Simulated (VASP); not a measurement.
# S (Fddd) in VASP: relaxation of cell and atoms with PBEsol

Aim: the relaxation of cell and atoms of S with PBEsol.

All numbers are computed with VASP 6.6.1; they aren't measurements. Logs are shortened: lines on timing, memory, paths and dates and some standing lists are left out, and cuts for length are marked.

## Step 1: The cell of the first run

The structure is orthorhombic, space group Fddd (No. 70). Conventional cell: a = 10.465 Å, b = 12.866 Å, c = 24.486 Å, α = 90.00°, β = 90.00°, γ = 90.00°. S (site symmetry 1) has 2 S at 2.04 to 2.05 Å within 2.7 Å. Within 2.7 Å of S (site symmetry 1) lie 2 S at 2.04 to 2.05 Å. S (site symmetry 1) has 2 S at 2.05 Å within 2.7 Å. Within 2.7 Å of S (site symmetry 1) lie 2 S at 2.04 Å.

## Step 2: Relaxation of cell and atoms, PBEsol

INCAR reads:

```
SYSTEM = S
PREC     = Accurate       ! precision mode
ENCUT    = 600            ! plane-wave cutoff, eV
EDIFF    = 1E-7           ! SCF threshold, eV
ISMEAR   = -1             ! smearing method
SIGMA    = 0.05           ! smearing width, eV
LREAL    = Auto         
LASPH    = .True.         ! aspherical terms in the spheres
NELM     = 60             ! most SCF steps
ALGO     = Normal         ! electronic algorithm
ISIF     = 3              ! what is computed and relaxed
LWAVE    = .False.        ! write WAVECAR
LCHARG   = .False.        ! write CHGCAR
GGA      = PS             ! functional
IBRION   = 2              ! ionic algorithm
NSW      = 80             ! ionic steps
EDIFFG   = -0.02          ! ionic threshold
LUSENCCL = .False.
```

KPOINTS reads:

```
Automatic mesh
0
Gamma
  3 3 3
  0 0 0
```

POSCAR reads:

```
S
1.0
    0.0000000000      6.4330000000     12.2430000000
    5.2325000000      0.0000000000     12.2430000000
    5.2325000000      6.4330000000      0.0000000000
S
32
Direct
    0.3649000000      0.4821000000      0.4797000000
    0.6733000000      0.4797000000      0.4821000000
    0.4797000000      0.6733000000      0.3649000000
    0.4821000000      0.3649000000      0.6733000000
    0.5767000000      0.7703000000      0.7679000000
    0.7703000000      0.5767000000      0.8851000000
    0.7679000000      0.8851000000      0.5767000000
    0.8851000000      0.7679000000      0.7703000000
    0.2345000000      0.3629000000      0.4553000000
    0.9473000000      0.4553000000      0.3629000000
    0.4553000000      0.9473000000      0.2345000000
    0.3629000000      0.2345000000      0.9473000000
    0.3027000000      0.7947000000      0.8871000000
    0.7947000000      0.3027000000      0.0155000000
    0.8871000000      0.0155000000      0.3027000000
    0.0155000000      0.8871000000      0.7947000000
    0.4346000000      0.3074000000      0.3564000000
    0.9016000000      0.3564000000      0.3074000000
    0.3564000000      0.9016000000      0.4346000000
    0.3074000000      0.4346000000      0.9016000000
    0.3484000000      0.8936000000      0.9426000000
    0.8936000000      0.3484000000      0.8154000000
    0.9426000000      0.8154000000      0.3484000000
    0.8154000000      0.9426000000      0.8936000000
    0.8751000000      0.6329000000      0.1895000000
    0.6329000000      0.8751000000      0.3025000000
    0.1895000000      0.3025000000      0.8751000000
    0.3025000000      0.1895000000      0.6329000000
    0.6171000000      0.3749000000      0.9475000000
    0.0605000000      0.9475000000      0.3749000000
    0.9475000000      0.0605000000      0.6171000000
    0.3749000000      0.6171000000      0.0605000000
```

Potentials or basis: VASP PAW PBE potentials, release 64 (S).

Launch:

```sh
$ cat potpaw_PBE.64/S/POTCAR > POTCAR
$ mpirun -np 1 vasp_std > vasp.out
```

OUTCAR:

```text
SYSTEM = S
   PREC = Accurate
   ENCUT = 600
   EDIFF = 1E-7
   ISMEAR = -1
   LREAL = Auto
   LASPH = .True.
   NELM = 60
   ISIF = 3
   GGA = PS
   IBRION = 2
   NSW = 80
   EDIFFG = -0.02

 ion  position               nearest neighbor table
   1  0.365  0.482  0.480-   4 2.04  17 2.05
   2  0.673  0.480  0.482-   3 2.04  18 2.05
   3  0.480  0.673  0.365-   2 2.04  19 2.05
   4  0.482  0.365  0.673-   1 2.04  20 2.05
   5  0.577  0.770  0.768-   6 2.04  21 2.05
   6  0.770  0.577  0.885-   5 2.04  22 2.05
[... 24 lines left out ...]
  31  0.947  0.060  0.617-  30 2.04  16 2.04
  32  0.375  0.617  0.060-  29 2.04  13 2.04

  LATTYP: Found a face centered orthorhombic cell.
 ALAT       =    10.4650000000
 B/A-ratio  =     1.2294314381
 C/A-ratio  =     2.3397993311

  Lattice vectors:

 A1 = (   0.0000000000,   6.4330000000,  12.2430000000)
 A2 = (   5.2325000000,   0.0000000000,  12.2430000000)
 A3 = (   5.2325000000,   6.4330000000,   0.0000000000)

Analysis of symmetry for initial positions (statically):
=====================================================================
 Subroutine PRICEL returns:
 Original cell was already a primitive cell.

 Routine SETGRP: Setting up the symmetry group for a
 face centered orthorhombic supercell.

 Subroutine GETGRP returns: Found  8 space group operations
 (whereof  4 operations were pure point group operations)
 out of a pool of  8 trial point group operations.

The static configuration has the point symmetry D_2 .
 The point group associated with its full space group is D_2h.

Analysis of symmetry for dynamics (positions and initial velocities):
=====================================================================
 Subroutine PRICEL returns:
 Original cell was already a primitive cell.

 Routine SETGRP: Setting up the symmetry group for a
 face centered orthorhombic supercell.

 Subroutine GETGRP returns: Found  8 space group operations
 (whereof  4 operations were pure point group operations)
 out of a pool of  8 trial point group operations.

The dynamic configuration has the point symmetry D_2 .
 The point group associated with its full space group is D_2h.

 Subroutine INISYM returns: Found  8 space group operations
 (whereof  4 operations are pure point group operations),
 and found     1 'primitive' translations

----------------------------------------------------------------------------------------

                                     Primitive cell

  volume of cell :     824.2152

  direct lattice vectors                    reciprocal lattice vectors
     0.000000000  6.433000000 12.243000000    -0.095556617  0.077724234  0.040839663
     5.232500000  0.000000000 12.243000000     0.095556617 -0.077724234  0.040839663
     5.232500000  6.433000000  0.000000000     0.095556617  0.077724234 -0.040839663

  length of vectors
    13.830203831 13.314282003  8.292318448     0.129769033  0.129769033  0.129769033

  position of ions in fractional coordinates (direct lattice)
     0.364900000  0.482100000  0.479700000
     0.673300000  0.479700000  0.482100000
     0.479700000  0.673300000  0.364900000
     0.482100000  0.364900000  0.673300000
     0.576700000  0.770300000  0.767900000
     0.770300000  0.576700000  0.885100000
[... 24 lines left out ...]
     0.947500000  0.060500000  0.617100000
     0.374900000  0.617100000  0.060500000

  ion indices of the primitive-cell ions
   primitive index   ion index
                 1           1
                 2           2
                 3           3
                 4           4
                 5           5
                 6           6
[... 24 lines left out ...]
                31          31
                32          32

----------------------------------------------------------------------------------------

 KPOINTS: Automatic mesh

Automatic generation of k-mesh.
 Grid dimensions read from file:
 generate k-points for:    3    3    3

 Generating k-lattice:

  Cartesian coordinates                     Fractional coordinates (reciprocal lattice)
    -0.031852206  0.025908078  0.013613221     0.333333333 -0.000000000  0.000000000
     0.031852206 -0.025908078  0.013613221    -0.000000000  0.333333333  0.000000000
     0.031852206  0.025908078 -0.013613221     0.000000000  0.000000000  0.333333333

  Length of vectors
     0.043256344  0.043256344  0.043256344

  Shift w.r.t. Gamma in fractional coordinates (k-lattice)
     0.000000000  0.000000000  0.000000000

 Subroutine IBZKPT returns following result:
 ===========================================

 Found      8 irreducible k-points:

 Following reciprocal coordinates:
            Coordinates               Weight
  0.000000  0.000000  0.000000      1.000000
  0.333333  0.000000  0.000000      8.000000
  0.333333  0.333333  0.000000      2.000000
 -0.333333  0.333333  0.000000      4.000000
  0.333333  0.000000  0.333333      2.000000
 -0.333333  0.000000  0.333333      4.000000
  0.000000  0.333333  0.333333      2.000000
 -0.333333  0.333333  0.333333      4.000000
   k-points           NKPTS =      8   k-points in BZ     NKDIM =      8   number of bands    NBANDS=    115
   number of dos      NEDOS =    301   number of ions     NIONS =     32
   total plane-waves  NPLWV = 846720
   dimension x,y,z NGX =   112 NGY =  108 NGZ =   70
   dimension x,y,z NGXF=   224 NGYF=  216 NGZF=  140
   ions per type =              32
   NGX,Y,Z   is equivalent  to a cutoff of  13.46, 13.49, 14.03 a.u.
   NGXF,Y,Z  is equivalent  to a cutoff of  26.93, 26.97, 28.07 a.u.
 SYSTEM =  S
   PREC   = accura    normal or accurate (medium, high low for compatibility)
   ISTART =      0    job   : 0-new  1-cont  2-samecut
   ICHARG =      2    charge: 1-file 2-atom 10-const
   ISPIN  =      1    spin polarized calculation?
   LNONCOLLINEAR =      F non collinear calculations
   LSORBIT =      F    spin-orbit coupling
   LASPH  =      T    aspherical Exc in radial PAW
   ENCUT  =  600.0 eV  44.10 Ry    6.64 a.u.  27.62 26.59 16.56*2*pi/ulx,y,z
   NELM   =     60;   NELMIN=  2; NELMDL= -5     # of ELM steps
   EDIFF  = 0.1E-06   stopping-criterion for ELM
   LREAL  =      T    real-space projection
   EDIFFG = -.2E-01   stopping-criterion for IOM
   NSW    =     80    number of steps for IOM
   IBRION =      2    ionic relax: 0-MD 1-quasi-New 2-CG
   NFREE  =      1    steps in history (QN), initial steepest desc. (CG)
   ISIF   =      3    stress and relaxation
   ISYM   =      2    0-nonsym 1-usesym 2-fastsym
   POTIM  = 0.5000    time-step for ionic-motion
   TEBEG  =    0.0;   TEEND  =   0.0 temperature during run
   PSTRESS=    0.0 pullay stress
   NELECT =     192.0000    total number of electrons
   NUPDOWN=      -1.0000    fix difference up-down
   EMIN   =  10.00;   EMAX   =-10.00  energy-range for DOS
   EFERMI =   0.00;   METHOD = LEGACY
   ISMEAR =    -1;   SIGMA  =   0.05  broadening in eV -4-tet -1-fermi 0-gaus
   EFERMI_NEDOS =   21; number of points for ismear=-14 and -15
   IALGO  =     38    algorithm
   IMIX   =      4    mixing-type and parameters
     AMIX     =   0.40;   BMIX     =  1.00
     AMIX_MAG =   1.60;   BMIX_MAG =  1.00
  volume/ion in A,a.u.               =      25.76       173.81
  Fermi-wavevector in a.u.,A,eV,Ry     =   1.007307  1.903534 13.805378  1.014667
  Thomas-Fermi vector in A             =   2.140103
   LORBIT       =      0    0 simple, 1 ext, 2 COOP (PROOUT), +10 PAW based schemes
   GGA     = PS    functional components
   LHFCALC =     F    Hartree Fock is set to
   AEXX    =    0.0000 exact exchange contribution
   IVDW    =     0    specifies the selected vdW correction
   LEPSILON=     F    determine dielectric tensor
   LRPA    =     F    only Hartree local field effects (RPA)
 conjugate gradient relaxation of ions
 non-spin polarized calculation
  energy-cutoff  :      600.00
  volume of cell :      824.22
 maximum number of plane-waves:     27526
 NGX is ok and might be reduce to   112

--------------------------------------- Ionic step        1  -------------------------------------------

 number of electron     191.9999998 magnetization

 Free energy of the ion-electron system (eV)
  ---------------------------------------------------
  ext. energy  EPLUGINS =         0.00000000
  ---------------------------------------------------
  free energy    TOTEN  =      -140.44844760 eV

  energy without entropy =     -140.44844760  energy(sigma->0) =     -140.44844760

------------------------ aborting loop because EDIFF is reached ----------------------------------------

  FORCE on cell =-STRESS in cart. coord.  units (eV):
  Direction    XX          YY          ZZ          XY          YZ          ZX
  --------------------------------------------------------------------------------------
  -------------------------------------------------------------------------------------
  Total        2.7435117      3.9711116      4.8612599      0.0000000      0.0000000      0.0000000
  in kB        5.3330636      7.7193732      9.4497166      0.0000000      0.0000000      0.0000000
  external PRESSURE =       7.5007178 kB  Pullay stress =       0.0000000 kB
[... 315 lines left out ...]
  energy  without entropy=     -140.5127474232  energy(sigma->0) =     -140.51274742

--------------------------------------- Ionic step        6  -------------------------------------------

 number of electron     191.9999995 magnetization

 Free energy of the ion-electron system (eV)
  ---------------------------------------------------
  ext. energy  EPLUGINS =         0.00000000
  ---------------------------------------------------
  free energy    TOTEN  =      -140.51550415 eV

  energy without entropy =     -140.51550415  energy(sigma->0) =     -140.51550415

 E-fermi :   2.8453     XC(G=0):  -8.3252

 val. band max:        1.8233139595   @ k =   0.0000   0.0000   0.0000
 cond. band min:       3.9324115603   @ k =   0.0000   0.3333   0.3333
 fundamental gap:      2.1090976008
 Fermi energy:         2.8453013914

 k-point     1 :       0.0000    0.0000    0.0000
  band No.  band energies     occupation
      1     -14.6159      2.00000
      2     -14.4490      2.00000
      3     -14.4462      2.00000
      4     -14.4255      2.00000
      5     -13.7745      2.00000
      6     -13.6963      2.00000
[... 877 lines left out ...]
    107       4.9345      0.00000
    108       5.0844      0.00000
 [bands above 108 left out]

------------------------ aborting loop because EDIFF is reached ----------------------------------------

  FORCE on cell =-STRESS in cart. coord.  units (eV):
  Direction    XX          YY          ZZ          XY          YZ          ZX
  --------------------------------------------------------------------------------------
  -------------------------------------------------------------------------------------
  Total        0.3211121      0.0479178     -0.6096188      0.0000000      0.0000000      0.0000000
  in kB        0.6143191      0.0916715     -1.1662609      0.0000000      0.0000000      0.0000000
  external PRESSURE =      -0.1534234 kB  Pullay stress =       0.0000000 kB
[... 47 lines left out ...]
  FREE ENERGIE OF THE ION-ELECTRON SYSTEM (eV)
  ---------------------------------------------------
  free  energy   TOTEN  =      -140.5155041548 eV

  energy  without entropy=     -140.5155041542  energy(sigma->0) =     -140.51550415

 reached required accuracy - stopping structural energy minimisation
```

Run time: 15 min. Hardware: 1 × NVIDIA H100 80GB with 1 thread of AMD EPYC 7R13 (Zen 3), shared host; peak memory 2.3 GiB.

Results:

- Free energy: -140.5155 eV
- Relaxed volume: 26.17 Å³/atom
- Relaxed cell: a = 13.932 Å, b = 13.414 Å, c = 8.326 Å, α = 75.71°, β = 68.90°, γ = 35.39°
- Space group after relaxing (to 0.1 Å): Fddd (No. 70)
- Energy gained by relaxing: 2.1 meV/atom
- Ionic steps: 6
- Pressure after relaxing: 0.0 GPa
- Largest force after relaxing: 0.019 eV/Å
- Band gap on the k mesh: 2.11 eV (least direct gap 2.20 eV)

Forces on the atoms (eV/Å):
```
S    0.008 -0.010 -0.001
S    0.008  0.010  0.001
S   -0.008 -0.010  0.001
S   -0.008  0.010 -0.001
S   -0.008 -0.010 -0.001
S    0.008  0.010 -0.001
S    0.008 -0.010  0.001
S   -0.008  0.010  0.001
S   -0.013 -0.004  0.000
S   -0.013  0.004  0.000
S    0.013 -0.004  0.000
S    0.013  0.004  0.000
S    0.013 -0.004  0.000
S   -0.013  0.004  0.000
S   -0.013 -0.004  0.000
S    0.013  0.004  0.000
S    0.008 -0.013  0.011
S    0.008  0.013 -0.011
S   -0.008 -0.013 -0.011
S   -0.008  0.013  0.011
S   -0.008 -0.013  0.011
S    0.008  0.013  0.011
S    0.008 -0.013 -0.011
S   -0.008  0.013 -0.011
S   -0.003 -0.010  0.008
S    0.003  0.010  0.008
S    0.003 -0.010 -0.008
S   -0.003  0.010 -0.008
S   -0.003 -0.010 -0.008
S   -0.003  0.010  0.008
S    0.003 -0.010  0.008
S    0.003  0.010 -0.008
```

Stress tensor (GPa, compression positive):
```
 0.06  0.00  0.00
 0.00  0.01  0.00
 0.00  0.00 -0.12
```

The path:
```
step  energy change (eV)  largest force (eV/Å)  pressure (GPa)  volume (Å³)
   1              0.0000                0.2757            0.75       824.22
   2             -0.0294                0.2629           -0.56       838.68
   3             -0.0410                0.1815           -0.11       833.59
   4             -0.0631                0.0694            0.01       835.67
   5             -0.0643                0.0630            0.05       836.26
   6             -0.0671                0.0188           -0.02       837.48
```

Final structure:
```yaml
crystal:
  lattice:
    - [0.00000, 6.46146, 12.34358]
    - [5.25014, 0.00000, 12.34358]
    - [5.25014, 6.46146, 0.00000]
  atoms:
    - { symbol: S, position: [0.36619, 0.48149, 0.47855] }
    - { symbol: S, position: [0.67378, 0.47855, 0.48149] }
    - { symbol: S, position: [0.47855, 0.67378, 0.36619] }
    - { symbol: S, position: [0.48149, 0.36619, 0.67378] }
    - { symbol: S, position: [0.57622, 0.77145, 0.76851] }
    - { symbol: S, position: [0.77145, 0.57622, 0.88381] }
    - { symbol: S, position: [0.76851, 0.88381, 0.57622] }
    - { symbol: S, position: [0.88381, 0.76851, 0.77145] }
    - { symbol: S, position: [0.23616, 0.36128, 0.45391] }
    - { symbol: S, position: [0.94865, 0.45391, 0.36128] }
    - { symbol: S, position: [0.45391, 0.94865, 0.23616] }
    - { symbol: S, position: [0.36128, 0.23616, 0.94865] }
    - { symbol: S, position: [0.30135, 0.79609, 0.88872] }
    - { symbol: S, position: [0.79609, 0.30135, 0.01384] }
    - { symbol: S, position: [0.88872, 0.01384, 0.30135] }
    - { symbol: S, position: [0.01384, 0.88872, 0.79609] }
    - { symbol: S, position: [0.43284, 0.30942, 0.35581] }
    - { symbol: S, position: [0.90192, 0.35581, 0.30942] }
    - { symbol: S, position: [0.35581, 0.90192, 0.43284] }
    - { symbol: S, position: [0.30942, 0.43284, 0.90192] }
    - { symbol: S, position: [0.34808, 0.89419, 0.94058] }
    - { symbol: S, position: [0.89419, 0.34808, 0.81716] }
    - { symbol: S, position: [0.94058, 0.81716, 0.34808] }
    - { symbol: S, position: [0.81716, 0.94058, 0.89419] }
    - { symbol: S, position: [0.87652, 0.63242, 0.18944] }
    - { symbol: S, position: [0.63242, 0.87652, 0.30162] }
    - { symbol: S, position: [0.18944, 0.30162, 0.87652] }
    - { symbol: S, position: [0.30162, 0.18944, 0.63242] }
    - { symbol: S, position: [0.61758, 0.37348, 0.94838] }
    - { symbol: S, position: [0.06056, 0.94838, 0.37348] }
    - { symbol: S, position: [0.94838, 0.06056, 0.61758] }
    - { symbol: S, position: [0.37348, 0.61758, 0.06056] }
```

Caveat: this functional lacks dispersion, which holds the molecules together, so the pressure and a relaxed volume are unreliable; the PAW data sets were made with another functional, which shifts forces and pressure a little.
